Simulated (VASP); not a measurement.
# CdO3 (P-62m) in VASP: single point with PBE

Aim: the single point of CdO3 with PBE.

All numbers are computed with VASP 6.6.1; they aren't measurements. Logs are shortened: lines on timing, memory, paths and dates and some standing lists are left out, and cuts for length are marked.

## Step 1: The cell of the first run

Symmetry: P-62m, No. 189, hexagonal system. Conventional cell: a = 3.966 Å, b = 3.966 Å, c = 3.346 Å, α = 90.00°, β = 90.00°, γ = 120.00°. Cd (site symmetry -62m) has 12 O at 2.35 to 2.86 Å within 3.1 Å. Within 2.7 Å of O (site symmetry m2m) lie 4 O at 2.07 Å and 2 Cd at 2.35 Å.

The cell was generated, and may not be a known phase.

## Step 2: Single point, PBE

Contents of INCAR:

```
SYSTEM = CdO3
PREC = Accurate
ENCUT = 600
EDIFF = 1E-6
ISMEAR = 0
SIGMA = 0.2
LREAL = .False.
LASPH = .True.
NELM = 120
ALGO = Normal
ISIF = 2
LWAVE = .False.
LCHARG = .True.
GGA = PE
LELF = .True.
LVHAR = .True.
NBANDS = 40
GGA_COMPAT = .False.
```

Contents of KPOINTS:

```
Automatic mesh
0
Gamma
  5 5 3
  0 0 0
```

Contents of POSCAR:

```
CdO3
1.0
    3.9660059849      0.0000000000      0.0000000000
   -1.9830029924      3.4346619345      0.0000000000
    0.0000000000      0.0000000000      6.6920706989
Cd O
2 6
Direct
    0.0000000000      0.0000000000      0.5000000000
    0.0000000000      0.0000000000      0.0000000000
    0.5851297585      0.0000000000      0.2500123888
    0.0000000000      0.5851297585      0.2500123888
    0.4148702415      0.4148702415      0.2500123888
    0.5851297585      0.0000000000      0.7499876112
    0.0000000000      0.5851297585      0.7499876112
    0.4148702415      0.4148702415      0.7499876112
```

Potentials or basis: VASP PAW PBE potentials, release 64 (Cd, O).

Run with:

```sh
cat potpaw_PBE.64/Cd/POTCAR potpaw_PBE.64/O/POTCAR > POTCAR
mpirun -np 1 vasp_std > vasp.out
```

OUTCAR:

```text
SYSTEM = CdO3
   PREC = Accurate
   ENCUT = 600
   EDIFF = 1E-6
   ISMEAR = 0
   LREAL = .False.
   LASPH = .True.
   NELM = 120
   ISIF = 2
   GGA = PE

 ion  position               nearest neighbor table
   1  0.000  0.000  0.500-   4 2.35   7 2.35   6 2.35   3 2.35   5 2.35   8 2.35   4 2.86   7 2.86
                             3 2.86   6 2.86   5 2.86   8 2.86   2 3.35   2 3.35
   2  0.000  0.000  0.000-   4 2.35   7 2.35   6 2.35   3 2.35   5 2.35   8 2.35   4 2.86   7 2.86
                             3 2.86   6 2.86   5 2.86   8 2.86   1 3.35   1 3.35
   3  0.585  0.000  0.250-   1 2.35   2 2.35   1 2.86   2 2.86
   4  0.000  0.585  0.250-   1 2.35   2 2.35   1 2.86   2 2.86
   5  0.415  0.415  0.250-   1 2.35   2 2.35   1 2.86   2 2.86
   6  0.585  0.000  0.750-   1 2.35   2 2.35   1 2.86   2 2.86
   7  0.000  0.585  0.750-   1 2.35   2 2.35   1 2.86   2 2.86
   8  0.415  0.415  0.750-   1 2.35   2 2.35   1 2.86   2 2.86

  LATTYP: Found a hexagonal cell.
 ALAT       =     3.9660059849
 C/A-ratio  =     1.6873576904

  Lattice vectors:

 A1 = (   3.9660059849,   0.0000000000,   0.0000000000)
 A2 = (  -1.9830029924,   3.4346619345,   0.0000000000)
 A3 = (   0.0000000000,   0.0000000000,   6.6920706989)

Analysis of symmetry for initial positions (statically):
=====================================================================
 Subroutine PRICEL returns:
 Original cell was already a primitive cell.

 Routine SETGRP: Setting up the symmetry group for a
 hexagonal supercell.

 Subroutine GETGRP returns: Found 12 space group operations
 (whereof 12 operations were pure point group operations)
 out of a pool of 24 trial point group operations.

The static configuration has the point symmetry D_3h.

Analysis of symmetry for dynamics (positions and initial velocities):
=====================================================================
 Subroutine PRICEL returns:
 Original cell was already a primitive cell.

 Routine SETGRP: Setting up the symmetry group for a
 hexagonal supercell.

 Subroutine GETGRP returns: Found 12 space group operations
 (whereof 12 operations were pure point group operations)
 out of a pool of 24 trial point group operations.

The dynamic configuration has the point symmetry D_3h.

 Subroutine INISYM returns: Found 12 space group operations
 (whereof 12 operations are pure point group operations),
 and found     1 'primitive' translations

----------------------------------------------------------------------------------------

                                     Primitive cell

  volume of cell :      91.1586

  direct lattice vectors                    reciprocal lattice vectors
     3.966005985  0.000000000  0.000000000     0.252142837  0.145574735  0.000000000
    -1.983002992  3.434661934  0.000000000     0.000000000  0.291149469  0.000000000
     0.000000000  0.000000000  6.692070699     0.000000000  0.000000000  0.149430579

  length of vectors
     3.966005985  3.966005985  6.692070699     0.291149469  0.291149469  0.149430579

  position of ions in fractional coordinates (direct lattice)
     0.000000000  0.000000000  0.500000000
     0.000000000  0.000000000  0.000000000
     0.585129759  0.000000000  0.250012389
     1.000000000  0.585129759  0.250012389
     0.414870241  0.414870241  0.250012389
     0.585129759  0.000000000  0.749987611
     1.000000000  0.585129759  0.749987611
     0.414870241  0.414870241  0.749987611

  ion indices of the primitive-cell ions
   primitive index   ion index
                 1           1
                 2           2
                 3           3
                 4           4
                 5           5
                 6           6
                 7           7
                 8           8

----------------------------------------------------------------------------------------

 KPOINTS: Automatic mesh

Automatic generation of k-mesh.
 Grid dimensions read from file:
 generate k-points for:    5    5    3

 Generating k-lattice:

  Cartesian coordinates                     Fractional coordinates (reciprocal lattice)
     0.050428567  0.029114947  0.000000000     0.200000000 -0.000000000  0.000000000
     0.000000000  0.058229894  0.000000000     0.000000000  0.200000000  0.000000000
     0.000000000  0.000000000  0.049810193     0.000000000  0.000000000  0.333333333

  Length of vectors
     0.058229894  0.058229894  0.049810193

  Shift w.r.t. Gamma in fractional coordinates (k-lattice)
     0.000000000  0.000000000  0.000000000

 Subroutine IBZKPT returns following result:
 ===========================================

 Found     10 irreducible k-points:

 Following reciprocal coordinates:
            Coordinates               Weight
  0.000000  0.000000  0.000000      1.000000
  0.200000  0.000000  0.000000      6.000000
  0.400000  0.000000  0.000000      6.000000
  0.200000  0.200000  0.000000      6.000000
  0.400000  0.200000  0.000000      6.000000
  0.000000  0.000000  0.333333      2.000000
  0.200000  0.000000  0.333333     12.000000
  0.400000  0.000000  0.333333     12.000000
  0.200000  0.200000  0.333333     12.000000
  0.400000  0.200000  0.333333     12.000000
   k-points           NKPTS =     10   k-points in BZ     NKDIM =     10   number of bands    NBANDS=     40
   number of dos      NEDOS =    301   number of ions     NIONS =      8
   total plane-waves  NPLWV =  55296
   dimension x,y,z NGX =    32 NGY =   32 NGZ =   54
   dimension x,y,z NGXF=    64 NGYF=   64 NGZF=  108
   ions per type =               2   6
   NGX,Y,Z   is equivalent  to a cutoff of  13.41, 13.41, 13.41 a.u.
   NGXF,Y,Z  is equivalent  to a cutoff of  26.83, 26.83, 26.83 a.u.
 SYSTEM =  CdO3
   PREC   = accura    normal or accurate (medium, high low for compatibility)
   ISTART =      0    job   : 0-new  1-cont  2-samecut
   ICHARG =      2    charge: 1-file 2-atom 10-const
   ISPIN  =      1    spin polarized calculation?
   LNONCOLLINEAR =      F non collinear calculations
   LSORBIT =      F    spin-orbit coupling
   LASPH  =      T    aspherical Exc in radial PAW
   ENCUT  =  600.0 eV  44.10 Ry    6.64 a.u.   7.92  7.92 13.37*2*pi/ulx,y,z
   NELM   =    120;   NELMIN=  2; NELMDL= -5     # of ELM steps
   EDIFF  = 0.1E-05   stopping-criterion for ELM
   LREAL  =      F    real-space projection
   EDIFFG = 0.1E-04   stopping-criterion for IOM
   NSW    =      0    number of steps for IOM
   IBRION =     -1    ionic relax: 0-MD 1-quasi-New 2-CG
   NFREE  =      0    steps in history (QN), initial steepest desc. (CG)
   ISIF   =      2    stress and relaxation
   ISYM   =      2    0-nonsym 1-usesym 2-fastsym
   POTIM  = 0.5000    time-step for ionic-motion
   TEBEG  =    0.0;   TEEND  =   0.0 temperature during run
   PSTRESS=    0.0 pullay stress
   NELECT =      60.0000    total number of electrons
   NUPDOWN=      -1.0000    fix difference up-down
   EMIN   =  10.00;   EMAX   =-10.00  energy-range for DOS
   EFERMI =   0.00;   METHOD = LEGACY
   ISMEAR =     0;   SIGMA  =   0.20  broadening in eV -4-tet -1-fermi 0-gaus
   EFERMI_NEDOS =   21; number of points for ismear=-14 and -15
   IALGO  =     38    algorithm
   IMIX   =      4    mixing-type and parameters
     AMIX     =   0.40;   BMIX     =  1.00
     AMIX_MAG =   1.60;   BMIX_MAG =  1.00
  volume/ion in A,a.u.               =      11.39        76.90
  Fermi-wavevector in a.u.,A,eV,Ry     =   1.424052  2.691069 27.591596  2.027925
  Thomas-Fermi vector in A             =   2.544584
   LORBIT       =      0    0 simple, 1 ext, 2 COOP (PROOUT), +10 PAW based schemes
   GGA     = PE    functional components
   LHFCALC =     F    Hartree Fock is set to
   AEXX    =    0.0000 exact exchange contribution
   IVDW    =     0    specifies the selected vdW correction
   LEPSILON=     F    determine dielectric tensor
   LRPA    =     F    only Hartree local field effects (RPA)
 non-spin polarized calculation
 Gauss-broadening in eV      SIGMA  =   0.20
  energy-cutoff  :      600.00
  volume of cell :       91.16
 maximum number of plane-waves:      3059
 NGX is ok and might be reduce to    32

 number of electron      59.9999992 magnetization

 Free energy of the ion-electron system (eV)
  ---------------------------------------------------
  ext. energy  EPLUGINS =         0.00000000
  ---------------------------------------------------
  free energy    TOTEN  =       -27.57365238 eV

  energy without entropy =      -27.49098371  energy(sigma->0) =      -27.53231805

 E-fermi :   1.4963     XC(G=0): -11.1497

 val. band max:        1.4433513091   @ k =   0.4000   0.2000   0.3333
 cond. band min:       1.5079682754   @ k =   0.4000   0.2000   0.0000
 fundamental gap:      0.0646169663
 Fermi energy:         1.4963137572

 k-point     1 :       0.0000    0.0000    0.0000
  band No.  band energies     occupation
      1     -18.3435      2.00000
      2     -18.0910      2.00000
      3     -14.1666      2.00000
      4     -14.1666      2.00000
      5     -14.1040      2.00000
      6     -14.1040      2.00000
[... 32 lines left out ...]
     39      12.2705      0.00000
     40      14.2859      0.00000

 k-point     2 :       0.2000    0.0000    0.0000
  band No.  band energies     occupation
      1     -18.0523      2.00000
      2     -17.8334      2.00000
      3     -14.6630      2.00000
      4     -14.5911      2.00000
      5     -14.2720      2.00000
      6     -14.2104      2.00000
[... 333 lines left out ...]
     39      11.3855      0.00000
     40      11.6970      0.00000

 k-point    10 :       0.4000    0.2000    0.3333
  band No.  band energies     occupation
      1     -16.7908      2.00000
      2     -16.7613      2.00000
      3     -16.1246      2.00000
      4     -16.0689      2.00000
      5     -14.6497      2.00000
      6     -14.5653      2.00000
[... 32 lines left out ...]
     39      10.5365      0.00000
     40      11.2169      0.00000

------------------------ aborting loop because EDIFF is reached ----------------------------------------

  FORCE on cell =-STRESS in cart. coord.  units (eV):
  Direction    XX          YY          ZZ          XY          YZ          ZX
  --------------------------------------------------------------------------------------
  -------------------------------------------------------------------------------------
  Total       -0.1351672     -0.1351672      0.8960222     -0.0000000     -0.0000000      0.0000000
  in kB       -2.3756585     -2.3756585     15.7482199     -0.0000000     -0.0000000      0.0000000
  external PRESSURE =       3.6656343 kB  Pullay stress =       0.0000000 kB

 VOLUME and BASIS-vectors are now :
 -----------------------------------------------------------------------------
  energy-cutoff  :      600.00
  volume of cell :       91.16
      direct lattice vectors                 reciprocal lattice vectors
     3.966005985  0.000000000  0.000000000     0.252142837  0.145574735  0.000000000
    -1.983002992  3.434661934  0.000000000     0.000000000  0.291149469  0.000000000
     0.000000000  0.000000000  6.692070699     0.000000000  0.000000000  0.149430579

 POSITION                                       TOTAL-FORCE (eV/Angst)
 -----------------------------------------------------------------------------------
      0.00000      0.00000      3.34604        -0.000000      0.000000      0.000000
      0.00000      0.00000      0.00000        -0.000000      0.000000      0.000000
      2.32063      0.00000      1.67310        -0.051794     -0.000000     -0.000506
     -1.16031      2.00972      1.67310         0.025897     -0.044855     -0.000506
      0.82269      1.42494      1.67310         0.025897      0.044855     -0.000506
      2.32063      0.00000      5.01897        -0.051794      0.000000      0.000506
     -1.16031      2.00972      5.01897         0.025897     -0.044855      0.000506
      0.82269      1.42494      5.01897         0.025897      0.044855      0.000506
 -----------------------------------------------------------------------------------
    total drift:                               -0.000001     -0.000001     -0.000000

  FREE ENERGIE OF THE ION-ELECTRON SYSTEM (eV)
  ---------------------------------------------------
  free  energy   TOTEN  =       -27.5736523771 eV

  energy  without entropy=      -27.4909837141  energy(sigma->0) =      -27.53231805
```

Wall time 40 s (1 thread of Intel Xeon 8481C, shared host); peak memory 0.23 GiB.

Results:

```yaml
Free_energy: -27.5737 eV
Pressure: 0.4 GPa
Largest_force: 0.052 eV/Å
Band_gap_on_the_k_mesh: 0.08 eV
```

Forces in eV/Å, atoms in the order of the input:
```
Cd   0.000  0.000  0.000
Cd   0.000  0.000  0.000
O   -0.052  0.000 -0.001
O    0.026 -0.045 -0.001
O    0.026  0.045 -0.001
O   -0.052  0.000  0.001
O    0.026 -0.045  0.001
O    0.026  0.045  0.001
```

A k mesh can miss the band edges.

The gap in the log of VASP goes by the Fermi energy; the results here count the filled bands.